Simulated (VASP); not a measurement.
InGaAs2, 20 atoms in the cell. The structure is tetragonal, space group P-4m2 (No. 115). The conventional cell has a = 4.151 Å, b = 4.151 Å, c = 29.349 Å, α = 90.00°, β = 90.00°, γ = 90.00°. Within 3.4 Å of In (site symmetry 2mm) lie 4 As at 2.54 Å. In (site symmetry 2mm) has 4 As at 2.54 Å within 3.4 Å. In (site symmetry -4m2) has 4 As at 2.54 Å within 3.4 Å. Ga (site symmetry 2mm) has 4 As at 2.54 Å within 3.4 Å. Within 3.4 Å of Ga (site symmetry 2mm) lie 4 As at 2.54 Å. Within 3.4 Å of Ga (site symmetry -4m2) lie 4 As at 2.54 Å. As (site symmetry 2mm) has 4 In at 2.54 Å within 3.4 Å. As (site symmetry 2mm) has 4 In at 2.54 Å within 3.4 Å. 

* Program: VASP 6.6.1
* Task: single point
* Functional: PBEsol
* Potentials or basis: VASP PAW PBE potentials, release 64 (In_d, Ga_d, As)
* Cutoff: 520 eV
* k mesh: 8 × 8 × 1
* Occupations: gaussian, width 0.01 eV
* Spin: no spin polarisation
* Dipole correction: no
* Further INCAR settings: LREAL = Auto; ALGO = Normal; EDIFF = 1e-06; NBANDS = 106

Potentials or basis: VASP PAW PBE potentials, release 64 (In_d, Ga_d, As).

Command:

```console
$ cat potpaw_PBE.64/In_d/POTCAR potpaw_PBE.64/Ga_d/POTCAR potpaw_PBE.64/As/POTCAR > POTCAR
$ mpirun -np 1 vasp_std > vasp.out
```

Hardware: 1 thread of AMD EPYC 9R45 96-Core Processor (Zen 5), on a shared host.

**Question.** Estimate the wall time of this run.

**Answer.** Run time: 10 min on 1 thread of AMD EPYC 9R45 96-Core Processor (Zen 5), on a shared host, peak memory 0.78 GiB. Counts: scf iterations 15, k points 15.
